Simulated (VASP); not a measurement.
# MnPt2 (P-3m1) in VASP: settings compared, part 2 of 3

VASP 6.6.1.

## 4. Single point, PBE+D3(BJ), collinear spin, ferromagnetic start

The input, INCAR:

```
PREC = Accurate ; ENCUT = 500
EDIFF = 1E-6 ; ISMEAR = 0
SIGMA = 0.1 ; LREAL = False
LASPH = True ; NELM = 200
ALGO = Normal ; ISIF = 2
LWAVE = False ; LCHARG = False
ISPIN = 2 ; MAGMOM = 4.21 0.41 0.41
LORBIT = 11 ; LMAXMIX = 4
GGA = PE ; IVDW = 12
ISYM = 0 ; NBANDS = 28
GGA_COMPAT = False
```

The input, KPOINTS:

```
Automatic mesh
0
Gamma
  1 6 1
```

The input, POSCAR:

```
MnPt2
1.0
    2.8584044518      0.0000000000      0.0000000000
   -1.4292022259      2.4754508696      0.0000000000
    0.0000000000      0.0000000000      6.5325040000
Mn Pt
1 2
Direct
    0.0000000000      0.0000000000      0.0000000000
    0.3333333333      0.6666666667      0.6837940000
    0.6666666667      0.3333333333      0.3162060000
```

Potentials or basis: VASP PAW PBE potentials, release 64 (Mn_pv, Pt).

Launch:

```bash
$ cat potpaw_PBE.64/Mn_pv/POTCAR potpaw_PBE.64/Pt/POTCAR > POTCAR
$ mpirun -np 1 vasp_std > vasp.out
```

OUTCAR:

```text
PREC = Accurate
   ENCUT = 500
   EDIFF = 1E-6
   ISMEAR = 0
   LREAL = False
   LASPH = True
   NELM = 200
   ISIF = 2
   ISPIN = 2
   LORBIT = 11
   GGA = PE
   IVDW = 12
   ISYM = 0
 IVDW          = 12

 ion  position               nearest neighbor table
   1  0.000  0.000  0.000-   2 2.64   3 2.64   3 2.64   2 2.64   3 2.64   2 2.64
   2  0.333  0.667  0.684-   1 2.64   1 2.64   1 2.64   3 2.91   3 2.91   3 2.91
   3  0.667  0.333  0.316-   1 2.64   1 2.64   1 2.64   2 2.91   2 2.91   2 2.91

IMPORTANT INFORMATION: All symmetrisations will be switched off!
NOSYMM: (Re-)initialisation of all symmetry stuff for point group C_1.

----------------------------------------------------------------------------------------

                                     Primitive cell

  volume of cell :      46.2230

  direct lattice vectors                    reciprocal lattice vectors
     2.858404452  0.000000000  0.000000000     0.349845523  0.201983407  0.000000000
    -1.429202226  2.475450870  0.000000000     0.000000000  0.403966814  0.000000000
     0.000000000  0.000000000  6.532504000     0.000000000  0.000000000  0.153080656

  length of vectors
     2.858404452  2.858404452  6.532504000     0.403966814  0.403966814  0.153080656

  position of ions in fractional coordinates (direct lattice)
     0.000000000  0.000000000  0.000000000
     0.333333333  0.666666667  0.683794000
     0.666666667  0.333333333  0.316206000

  ion indices of the primitive-cell ions
   primitive index   ion index
                 1           1
                 2           2
                 3           3

----------------------------------------------------------------------------------------

 KPOINTS: Automatic mesh

Automatic generation of k-mesh.
 Grid dimensions read from file:
 generate k-points for:    1    6    1

 Generating k-lattice:

  Cartesian coordinates                     Fractional coordinates (reciprocal lattice)
[... 106 lines left out ...]
  free energy    TOTEN  =       -25.84399089 eV

  energy without entropy =      -25.82776777  energy(sigma->0) =      -25.83587933

 E-fermi :   8.9447     XC(G=0): -12.8730

 val. band max:        8.9411366505   @ k =   0.0000   0.5000   0.0000
 cond. band min:       8.9980284861   @ k =   0.0000   0.3333   0.0000
 fundamental gap:      0.0568918355
 Fermi energy:         8.9446508784

 spin component 1

 k-point     1 :       0.0000    0.0000    0.0000
  band No.  band energies     occupation
      1     -40.7728      1.00000
      2     -40.5688      1.00000
      3     -40.5573      1.00000
      4       0.3368      1.00000
      5       2.7284      1.00000
      6       3.7203      1.00000
[... 113 lines left out ...]
     27      23.3238      0.00000
     28      25.5696      0.00000
 Fermi energy:         8.9446508784

 spin component 2

 k-point     1 :       0.0000    0.0000    0.0000
  band No.  band energies     occupation
      1     -37.4812      1.00000
      2     -37.1697      1.00000
      3     -36.9556      1.00000
      4       0.4317      1.00000
      5       2.7004      1.00000
      6       4.2143      1.00000
[... 113 lines left out ...]
     27      23.7226      0.00000
     28      25.6639      0.00000

------------------------ aborting loop because EDIFF is reached ----------------------------------------

 Edisp (eV)   -1.69619

 E8    (eV) :    -0.7762

  FORCE on cell =-STRESS in cart. coord.  units (eV):
  Direction    XX          YY          ZZ          XY          YZ          ZX
  --------------------------------------------------------------------------------------
  -------------------------------------------------------------------------------------
  Total      -9.28881    -5.76040    -3.83453    -0.00001     0.27028     0.00000
  in kB    -321.96829  -199.66660  -132.91214    -0.00036     9.36848     0.00009
  external pressure =     -218.18 kB  Pullay stress =        0.00 kB

 VOLUME and BASIS-vectors are now :
 -----------------------------------------------------------------------------
  energy-cutoff  :      500.00
  volume of cell :       46.22
      direct lattice vectors                 reciprocal lattice vectors
     2.858404452  0.000000000  0.000000000     0.349845523  0.201983407  0.000000000
    -1.429202226  2.475450870  0.000000000     0.000000000  0.403966814  0.000000000
     0.000000000  0.000000000  6.532504000     0.000000000  0.000000000  0.153080656

 POSITION                                       TOTAL-FORCE (eV/Angst)
 -----------------------------------------------------------------------------------
      0.00000      0.00000      0.00000         0.000001      0.000208      0.000696
     -0.00000      1.65030      4.46689         0.000000      0.257449     -0.153186
      1.42920      0.82515      2.06562        -0.000001     -0.257657      0.152491
 -----------------------------------------------------------------------------------
    total drift:                                0.000003      0.000089     -0.000984

  FREE ENERGIE OF THE ION-ELECTRON SYSTEM (eV)
  ---------------------------------------------------
  free  energy   TOTEN  =       -27.5401784494 eV

  energy  without entropy=      -27.5239553295  energy(sigma->0) =      -27.53206689

 total charge

# of ion       s       p       d       tot
------------------------------------------
    1        0.426   6.217   4.887  11.529
    2        0.846   0.456   7.911   9.213
    3        0.846   0.456   7.910   9.212
--------------------------------------------------
tot          2.118   7.129  20.708  29.955

 magnetization (x)

# of ion       s       p       d       tot
------------------------------------------
    1        0.013   0.014   3.165   3.192
    2       -0.029  -0.021  -0.263  -0.313
    3       -0.029  -0.021  -0.263  -0.314
--------------------------------------------------
tot         -0.045  -0.028   2.639   2.565
```

stdout:

```text
POSCAR found type information on POSCAR MnPt
 POSCAR found :  2 types and       3 ions
 scaLAPACK will be used
 LDA part: xc-table for (Slater+PW92), standard interpolation
 -----------------------------------------------------------------------------
|                                                                             |
|           W    W    AA    RRRRR   N    N  II  N    N   GGGG   !!!           |
|           W    W   A  A   R    R  NN   N  II  NN   N  G    G  !!!           |
|           W    W  A    A  R    R  N N  N  II  N N  N  G       !!!           |
|           W WW W  AAAAAA  RRRRR   N  N N  II  N  N N  G  GGG   !            |
|           WW  WW  A    A  R   R   N   NN  II  N   NN  G    G                |
|           W    W  A    A  R    R  N    N  II  N    N   GGGG   !!!           |
|                                                                             |
|     Your reciprocal lattice and k-lattice belong to different lattice       |
|     classes:                                                                |
|                                                                             |
|        The reciprocal lattice is hexagonal,                                 |
|        whereas your k-lattice is simple orthorhombic.                       |
|                                                                             |
|     Results are often still useful ...                                      |
|                                                                             |
 -----------------------------------------------------------------------------

 POSCAR, INCAR and KPOINTS ok, starting setup
 FFT: planning ... GRIDC
 FFT: planning ... GRID_SOFT
 FFT: planning ... GRID
 WAVECAR not read
 entering main loop
```

Wall time 22 s (1 thread of Intel Xeon 8481C, shared host); peak memory 0.2 GiB.

What came out:

```
Free energy                                           : -27.5402 eV
Pressure                                              : -21.8 GPa
Largest force                                         : 0.300 eV/Å
Net moment                                            : 2.67 μB per cell
Site moments                                          : Mn +3.19; Pt -0.31 μB
Valence electrons inside the program's atomic spheres : Mn 11.53; Pt 9.21
Dispersion energy per atom                            : -0.565 eV
```

Forces in eV/Å, atoms in the order of the input:
```
Mn   0.000  0.000  0.001
Pt   0.000  0.257 -0.153
Pt   0.000 -0.258  0.152
```

Stress tensor (GPa, compression positive):
```
-32.20   0.00   0.00
  0.00 -19.97   0.94
  0.00   0.94 -13.29
```

Levels at points of the mesh, in eV from the Fermi level:
Spin up:
```
           k point  band 15  band 16  band 17  band 18  band 19  band 20  band 21  band 22
(0.00, 0.00, 0.00)    -1.80    -1.14    -1.11    -0.64    -0.40    -0.30    -0.27    10.72
(0.00, 0.50, 0.00)     0.09     0.40     0.60     0.86     2.02     2.36     2.52     6.30
```
Spin down:
| k point | band 12 | band 13 | band 14 | band 15 | band 16 | band 17 | band 18 | band 19 |
| --- | --- | --- | --- | --- | --- | --- | --- | --- |
| (0.00, 0.00, 0.00) | -2.18 | -1.74 | -1.60 | -0.87 | -0.70 | 0.55 | 1.08 | 1.48 |
| (0.00, 0.50, 0.00) | -0.94 | 0.00 | 0.47 | 0.54 | 1.55 | 2.26 | 2.44 | 2.78 |

Caveat: the k points lie up to 2.20 Å⁻¹ apart, too coarse for converged energies, forces and pressures; spin-orbit coupling is left out, which moves the levels of the heavy elements.

## 5. Single point, r2SCAN, collinear spin, ferromagnetic start

POSCAR is that of step 4.

The input, INCAR.step1:

```
SYSTEM = MnPt2
PREC     = Accurate       ! precision mode
ENCUT    = 550            ! plane-wave cutoff, eV
ISMEAR   = 0              ! smearing method
SIGMA    = 0.1            ! smearing width, eV
LREAL    = .FALSE.        ! projectors in reciprocal space
LASPH    = .TRUE.         ! aspherical terms in the spheres
NELM     = 200            ! most SCF steps
ISPIN    = 2              ! spin polarisation
MAGMOM   = 4.21 0.41 0.41 ! initial moments
LMAXMIX  = 4              ! l up to which the mixer works
NBANDS   = 28             ! bands
GGA      = PE             ! functional
ALGO     = Normal         ! electronic algorithm
EDIFF    = 1E-5           ! SCF threshold, eV
LWAVE    = .TRUE.         ! write WAVECAR
LCHARG   = .FALSE.        ! write CHGCAR
GGA_COMPAT= .FALSE.
```

The input, INCAR.step2:

```
SYSTEM = MnPt2
PREC     = Accurate       ! precision mode
ENCUT    = 550            ! plane-wave cutoff, eV
EDIFF    = 1E-6           ! SCF threshold, eV
ISMEAR   = 0              ! smearing method
SIGMA    = 0.1            ! smearing width, eV
LREAL    = .FALSE.        ! projectors in reciprocal space
LASPH    = .TRUE.         ! aspherical terms in the spheres
NELM     = 200            ! most SCF steps
ALGO     = Normal         ! electronic algorithm
ISIF     = 2              ! what is computed and relaxed
LWAVE    = .FALSE.        ! write WAVECAR
LCHARG   = .FALSE.        ! write CHGCAR
ISPIN    = 2              ! spin polarisation
MAGMOM   = 4.21 0.41 0.41 ! initial moments
LORBIT   = 11             ! projections on sites
LMAXMIX  = 4              ! l up to which the mixer works
METAGGA  = R2SCAN         ! meta-GGA
LMIXTAU  = .TRUE.       
NBANDS   = 28             ! bands
ISTART   = 1            
GGA_COMPAT= .FALSE.
```

The input, KPOINTS:

```
Automatic mesh
0
G
  3 3 1
  0 0 0
```

Launch:

```bash
$ cat potpaw_PBE.64/Mn_pv/POTCAR potpaw_PBE.64/Pt/POTCAR > POTCAR
$ cp INCAR.step1 INCAR
$ mpirun -np 1 vasp_std > vasp.out
$ cp INCAR.step2 INCAR
$ mpirun -np 1 vasp_std > vasp.out
```

Run time: 56 s. Hardware: 1 thread of Intel Xeon 8481C, shared host; peak memory 0.21 GiB.

It converged, with:

| Property | Result |
| --- | --- |
| Free energy | -118.8516 eV |
| Pressure | -4.5 GPa |
| Largest force | 0.232 eV/Å |
| Net moment | 3.67 μB per cell |
| Site moments | Mn +3.79; Pt -0.12 μB |
| Valence electrons inside the program's atomic spheres | Mn 11.52; Pt 9.25 |

Forces on the atoms (eV/Å):
```
Mn   0.000  0.000  0.000
Pt   0.000  0.000  0.232
Pt   0.000  0.000 -0.232
```

Stress tensor (GPa, compression positive):
```
  5.12   0.00   0.00
  0.00   5.12   0.00
  0.00   0.00 -23.75
```

Levels at points of the mesh, in eV from the Fermi level:
Spin up:
| k point | band 16 | band 17 | band 18 | band 19 | band 20 | band 21 |
| --- | --- | --- | --- | --- | --- | --- |
| (0.00, 0.00, 0.00) | -1.72 | -1.72 | -0.80 | -0.80 | -0.54 | -0.54 |
Spin down:
| k point | band 12 | band 13 | band 14 | band 15 | band 16 | band 17 | band 18 | band 19 |
| --- | --- | --- | --- | --- | --- | --- | --- | --- |
| (0.00, 0.00, 0.00) | -2.40 | -1.69 | -1.69 | -0.87 | -0.87 | 1.31 | 1.79 | 1.79 |

Caveat: the k points lie up to 0.96 Å⁻¹ apart, too coarse for converged energies, forces and pressures; the PAW data sets were made with another functional, which shifts forces and pressure a little; spin-orbit coupling is left out, which moves the levels of the heavy elements.

(Part 2 of 3 ends here.)
